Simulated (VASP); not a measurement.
Runs of VASP 6.6.1 on B. It takes space group P4/mmm (No. 123, tetragonal). Conventional cell: a = 2.346 Å, b = 2.346 Å, c = 1.586 Å, α = 90.00°, β = 90.00°, γ = 90.00°. B (site symmetry 4/mmm) has 2 B at 1.59 Å within 2.1 Å. 

| level | k mesh | share of exact exchange | screening parameter | gap on the mesh (eV) | pressure (GPa) |
| --- | --- | --- | --- | --- | --- |
| PBE-based screened hybrid with 30 % exact exchange | 6 × 6 × 8 | 0.3 | 0.2 1/Å | none | (a) |
| B3LYP | 6 × 6 × 9 | 0.2 | - | none | 1.6 |
| PBE-based screened hybrid with 25 % exact exchange | 6 × 6 × 8 | 0.25 | 0.2 1/Å | none | -1.2 |
| PBE0 | 6 × 6 × 8 | 0.25 | - | none | -2.1 |

Alike in all rows: task single point; potentials or basis VASP PAW PBE potentials, release 64 (B); no spin polarisation; cell as given; cutoff (eV) 420; smearing fermi-dirac 0.05 eV.

Task: Estimate the missing entries.

Result: (a) -1.4.

Caveats: all runs use coarse meshes; the PAW data sets were made with another functional, which shifts forces and pressure a little; an odd number of electrons without spin polarisation forces a metal; a magnetic or distorted state may lie lower.

A gap of «none» marks levels without a gap at the run's occupations.

Run times: 4 timed runs behind this took 71 s to 2 min of wall time each, on one MPI rank of Intel Xeon (Emerald Rapids) or Intel Xeon 8481C. Among them: PBE0 single point, 87 s; B3LYP single point, 2 min. Launch command: `mpirun -np 1 vasp_std > vasp.out`. The times give a sense of scale, and aren't a controlled comparison. The hosts were shared with other jobs.
